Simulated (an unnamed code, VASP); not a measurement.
## Two plane-wave programs on TeP2

```
CELL_PARAMETERS angstrom
4.48688 0.00925 -0.01476
0.06441 5.09163 -0.00919
0.04112 0.01333 8.65924
ATOMIC_POSITIONS crystal
Te 0.25266 0.99976 0.49565
Te 0.24756 0.00013 0.99409
P 0.54119 0.29673 0.16787
P 0.96132 0.30465 0.67054
P 0.53853 0.69542 0.16881
P 0.95873 0.70330 0.66971
```

Change from the starting cell: the structure that the rattled cell fell into.

Alike in both runs: functional PBE; k mesh 4 × 4 × 2; occupations gaussian, width 0.1 eV; no spin polarisation.

The unnamed code relaxed the structure, and its values are those at the end. VASP's run is a single point on that final structure, the one shown.

|  | VASP | unnamed code |
| --- | --- | --- |
| version | VASP 6.6.1 | unnamed code |
| potentials or method | VASP PAW PBE potentials, release 64 (Te, P), cutoff 520 eV | scalar-relativistic, plane waves, PAW |
| valence electrons in the cell | 32 | 52 |

The unnamed code gave:

```
gap on the k mesh at the Fermi level (eV) : 0.41
least direct gap on the mesh (eV)         : 0.91
pressure (GPa)                            : 0.1
rms of the force components (eV/Å)        : 0.009
```

Which values does VASP return?

gap on the k mesh at the Fermi level (eV): 0.41; least direct gap on the mesh (eV): 0.91; pressure (GPa): 0.0; rms of the force components (eV/Å): 0.034.

VASP's potentials hold 32 valence electrons a cell and the unnamed code's 52, so a difference there can come from the potentials and not from the codes.

Neither program's run includes spin-orbit coupling.

How long it took:

- unnamed code: 75 s of wall time on 1 thread of an Arm Neoverse V1, started by `dft run input.yaml --threads 1 --pin off --max-ram 2048MiB --backend cpu --events-out ev --progress --plain --runs-dir out`.

Each time is that of a single run on a shared host, so it is rough. The unnamed code's time covers its whole relaxation, of 6 steps. The unnamed code was a development build.
